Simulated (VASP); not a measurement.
Write the native input for VASP 6.6.1 that does the following.

```yaml
Task: single point
Functional: PBE
Potentials_or_basis: VASP PAW PBE potentials, release 64 (Li_sv, B, H)
Cutoff: 520 eV
k_mesh: 12 × 12 × 12
Occupations: gaussian, width 0.1 eV
Spin: no spin polarisation
Dipole_correction: no
Further_INCAR_settings: ALGO = Normal; EDIFF = 1e-07; NBANDS = 12
```

The structure of LiBH3 lies in POSCAR:

```
LiBH3
1.0
    3.0865930517      0.0000000000      0.0000000000
    0.0000000000      3.0865930517      0.0000000000
    0.0000000000      0.0000000000      3.0865930517
Li B H
1 1 3
Direct
    0.5000000000      0.5000000000      0.5000000000
    0.0000000000      0.0000000000      0.0000000000
    0.0000000000      0.5000000000      0.0000000000
    0.5000000000      0.0000000000      0.0000000000
    0.0000000000      0.0000000000      0.5000000000
```

One way to write it, as run:

INCAR

```
ALGO = Normal ; EDIFF = 1E-7
ENCUT = 520 ; GGA = PE
ISIF = 2 ; ISMEAR = 0
LASPH = T ; LCHARG = F
LREAL = F ; LWAVE = F
NBANDS = 12 ; NELM = 100
PREC = Accurate ; SIGMA = 0.1
```

KPOINTS

```
k-points
0
Gamma
  12 12 12
```

Potentials or basis: VASP PAW PBE potentials, release 64 (Li_sv, B, H).

Run with:

```sh
$ cat potpaw_PBE.64/Li_sv/POTCAR potpaw_PBE.64/B/POTCAR potpaw_PBE.64/H/POTCAR > POTCAR
$ mpirun -np 1 vasp_std > vasp.out
```

It gave:

```yaml
Band_gap_on_the_k_mesh: zero (an odd number of electrons rules out a gap without spin polarisation)
```

Caveat: an odd number of electrons without spin polarisation forces a metal; a magnetic or distorted state may lie lower.

It took 13 s on 1 thread of Intel(R) Xeon(R) Platinum 8488C (Sapphire Rapids), on a shared host, peak memory 0.15 GiB.
